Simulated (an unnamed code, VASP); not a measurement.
## One calculation of C, two programs

```
C
1.0
     2.46665    0.00000    0.00000
    -1.23333    2.13618    0.00000
     0.00000    0.00000   12.07202
C
4
Direct
  0.00000 0.00000 0.25000
  0.00000 0.00000 0.75000
  0.33333 0.66667 0.25000
  0.66667 0.33333 0.75000
```

Alike in both runs: functional PBE; k mesh 24 × 24 × 4; occupations gaussian, width 0.1 eV; no spin polarisation.

The unnamed code relaxed the structure, and its values are those at the end. VASP's run is a single point on that final structure, the one shown.

```csv
,VASP,unnamed code
version,VASP 6.6.1,unnamed code
potentials or method,"VASP PAW PBE potentials, release 64 (C)","scalar-relativistic, plane waves, PAW"
plane-wave cutoff (eV),520,420
valence electrons in the cell,16,16
```

The unnamed code gave:

| Item | Value |
| --- | --- |
| gap on the k mesh at the Fermi level (eV) | none |
| pressure (GPa) | 0.0 |

Problem. What did VASP give for the same quantities?

Solution. gap on the k mesh at the Fermi level (eV): none; pressure (GPa): 0.2.

A gap of «none» marks a metal or a gap that the smearing closes. With one functional, cell and mesh, what is left measures potentials, basis and numerics. The unnamed code's warnings: xc potential rough in thin density.

How long it took:

- unnamed code: 21 s of wall time on 1 thread of an Intel Xeon at 2.7 GHz, started by `dft run input.yaml --threads 1 --pin off --max-ram 2560MiB --backend cpu --events-out ev --progress --plain --runs-dir out`.

Each time is that of a single run on a shared host, so it is rough. The unnamed code's time covers its whole relaxation, of 3 steps. The unnamed code was a development build.
